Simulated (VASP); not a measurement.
A run of VASP 6.6.1:

INCAR

```
  PREC = Accurate
  ENCUT = 750
  EDIFF = 1E-6
  ISMEAR = 0
  SIGMA = 0.05
  LREAL = False
  LASPH = True
  NELM = 120
  ALGO = Normal
  ISIF = 2
  LWAVE = False
  LCHARG = True
  GGA = PS
  LELF = True
  LVHAR = True
  NBANDS = 12
  GGA_COMPAT = False
```

KPOINTS

```
Automatic mesh
0
Gamma
  8 8 8
```

File POSCAR:

```
LiBr
1.0
    0.0000000000      2.6695714874      2.6695714874
    2.6695714874      0.0000000000      2.6695714874
    2.6695714874      2.6695714874      0.0000000000
Li Br
1 1
Direct
    0.0000000000      0.0000000000      0.0000000000
    0.5000000000      0.5000000000      0.5000000000
```

Potentials or basis: VASP PAW PBE potentials, release 64 (Li_sv, Br).

Launch:

```bash
$ cat potpaw_PBE.64/Li_sv/POTCAR potpaw_PBE.64/Br/POTCAR > POTCAR
$ mpirun -np 1 vasp_std > vasp.out
```

Hardware: 1 thread of Intel(R) Xeon(R) Platinum 8488C (Sapphire Rapids), on a shared host.

Task: Estimate the wall time of this run.

Result: Run time: 12 s on 1 thread of Intel(R) Xeon(R) Platinum 8488C (Sapphire Rapids) (shared host), peak memory 0.21 GiB. Counts: scf iterations 11, k points 29.
